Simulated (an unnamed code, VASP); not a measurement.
## One calculation of Cu, two programs

```xyz
2
Lattice="2.8902 0.0000 0.0000 0.0000 2.8902 0.0000 0.0000 0.0000 2.8016" Properties=species:S:1:pos:R:3 pbc="T T T"
Cu    0.0000    0.0000    0.0000
Cu    1.4451    1.4451    1.4008
```

Change from the starting cell: strain along c alone, the other axes held, atoms relaxed: +3.0 %.

Alike in both runs: task single point; functional PBEsol; k mesh 18 × 18 × 20; occupations gaussian, width 0.1 eV; no spin polarisation.

```csv
,VASP,unnamed code
version,VASP 6.6.1,unnamed code
potentials or method,"VASP PAW PBE potentials, release 64 (Cu)","scalar-relativistic, plane waves, PAW"
plane-wave cutoff (eV),520,420
valence electrons in the cell,22,38
```

|  | VASP | unnamed code | unnamed code less VASP |
| --- | --- | --- | --- |
| gap on the k mesh at the Fermi level (eV) | none | none | - |
| pressure (GPa) | -3.3 | -4.6 | -1.29 |
| traceless stress, the component that is largest in VASP (GPa) | -0.36 | -0.38 | -0.012 |

VASP's potentials were made for PBE, not for PBEsol. A gap of «none» marks a metal or a gap that the smearing closes. With one functional, cell and mesh, what is left measures potentials, basis and numerics. VASP's potentials hold 22 valence electrons a cell and the unnamed code's 38, so a difference there can come from the potentials and not from the codes.

Time and hardware:

|  | VASP | unnamed code |
| --- | --- | --- |
| wall time | not given | 14 s |
| run on | 1 core | 1 thread |
| processor | AMD EPYC 9R14 (Zen 4) | Arm Neoverse V1 |
| launch command | `mpirun -np 1 vasp_std > vasp.out` | `dft run input.yaml --threads 1 --pin off --max-ram 2560MiB --backend cpu --events-out ev --progress --plain --runs-dir out` |

Each time is that of a single run on a shared host, so it is rough. A run may also have computed things that aren't shown. The unnamed code was a development build. These times show the scale of the cost.
